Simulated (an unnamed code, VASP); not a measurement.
# ZnSe in VASP and in the unnamed code

```
CELL_PARAMETERS angstrom
0.00000 2.83380 2.83380
2.83380 0.00000 2.83380
2.83380 2.83380 0.00000
ATOMIC_POSITIONS crystal
Zn 0.01588 0.01588 0.98412
Se 0.75000 0.75000 0.75000
```

Change from the starting cell: one atom moved.

Alike in both runs: task single point; functional PBE; k mesh 8 × 8 × 8; occupations gaussian, width 0.02 eV; no spin polarisation.

|  | VASP | unnamed code |
| --- | --- | --- |
| version | VASP 6.6.1 | unnamed code |
| potentials or method | VASP PAW PBE potentials, release 64 (Zn, Se), cutoff 500 eV | scalar-relativistic, plane waves, PAW |
| valence electrons in the cell | 18 | 28 |

```tsv
	VASP	unnamed code	unnamed code less VASP
gap on the k mesh at the Fermi level (eV)	1.21	1.21	-0.002
least direct gap on the mesh (eV)	1.21	1.21	-0.002
pressure (GPa)	2.6	2.3	-0.24
traceless stress, the component that is largest in VASP (GPa)	-1.87	-1.81	+0.052
rms of the force components (eV/Å)	0.295	0.290	-0.0049
```

Atom by atom the forces differ by 0.005 eV/Å (rms over components). With one functional, cell and mesh, what is left measures potentials, basis and numerics. VASP's potentials hold 18 valence electrons a cell and the unnamed code's 28, so a difference there can come from the potentials and not from the codes.

How long it took:

- unnamed code: 13 s of wall time on 1 thread (processor not recorded), started by `dft run input.yaml --threads 1 --pin off --max-ram 1331MiB --backend cpu --events-out ev --progress --plain --runs-dir out`.

Each time is that of a single run on a shared host, so it is rough. A time includes anything else that the run computed. The unnamed code was a development build. These times show the scale of the cost.
